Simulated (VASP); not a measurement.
Input of a VASP 6.6.1 run:

Contents of INCAR:

```
PREC = Accurate
ENCUT = 600
EDIFF = 1E-6
ISMEAR = 0
SIGMA = 0.1
LREAL = F
LASPH = T
NELM = 60
ALGO = Normal
ISIF = 3
LWAVE = F
LCHARG = F
GGA = PE
IBRION = 2
NSW = 100
EDIFFG = -0.01
```

The input KPOINTS:

```
Automatic mesh
0
Gamma
  26 26 26
```

POSCAR

```
Ni
1.0
    0.0000000000      1.7549205481      1.7549205481
    1.7549205481      0.0000000000      1.7549205481
    1.7549205481      1.7549205481      0.0000000000
Ni
1
Direct
    0.0000000000      0.0000000000      0.0000000000
```

Potentials or basis: VASP PAW PBE potentials, release 64 (Ni).

Command:

```console
$ cat potpaw_PBE.64/Ni/POTCAR > POTCAR
$ mpirun -np 1 vasp_std > vasp.out
```

Q: Predict the band gap on the k mesh.

A: Zero (bands 5 and 6 overlap by 0.97 eV).

Q: Estimate the relaxed cell.

A: a = 2.483 Å, b = 2.483 Å, c = 2.483 Å, α = 60.00°, β = 60.00°, γ = 60.00°.

Q: Predict the space group after relaxing (to 0.1 Å).

A: Fm-3m (No. 225).

Final structure:
```
CELL_PARAMETERS angstrom
0.00000 1.75543 1.75543
1.75543 0.00000 1.75543
1.75543 1.75543 0.00000
ATOMIC_POSITIONS crystal
Ni 0.00000 0.00000 0.00000
```

Caveat: the run has no spin polarisation. Spin polarisation is off, so any magnetic state and its effect on volume and gap are missing.

The PBE cell relaxation behind this needed 1.7 min of wall time on one MPI rank of Intel Xeon 8259CL. The host was shared, so the time is rough.
